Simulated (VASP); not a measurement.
Ni:

```
Ni
1.0
     0.00000    1.74570    1.74570
     1.74570    0.00000    1.74570
     1.74570    1.74570    0.00000
Ni
1
Direct
  0.00000 0.00000 0.00000
```

Base run:

- Program: VASP 6.6.1
- Functional: LDA
- Potentials or basis: VASP PAW LDA potentials, release 64 (Ni)
- Cutoff: 520 eV
- k mesh: 24 × 24 × 24
- Occupations: gaussian, width 0.15 eV
- Spin: collinear spin, ferromagnetic start
- Starting moments: [1.0] μB
- Fixed moment: 1 μB

Its results: pressure -9.1 GPa; site moments Ni +0.98 μB.

Task: The run is repeated on the same cell with these changes: fixed moment from 1 μB to 0.375 μB; moments at the start from [1.0] to [0.38]. What comes out?

Result: Pressure -13.4 GPa; site moments Ni +0.38 μB.

Caveats: the cell stands under tension; the total moment is fixed, so each spin has its own Fermi level and the state may be an excited one.

Time and hardware: of two timed runs behind this (LDA single point), the shorter took 1.7 min of wall time and the longer 2.1 min, on one MPI rank of virtual AMD Turin. Launch command: `mpirun -np 1 vasp_std > vasp.out`. The hosts were shared with other jobs, which can slow a run.
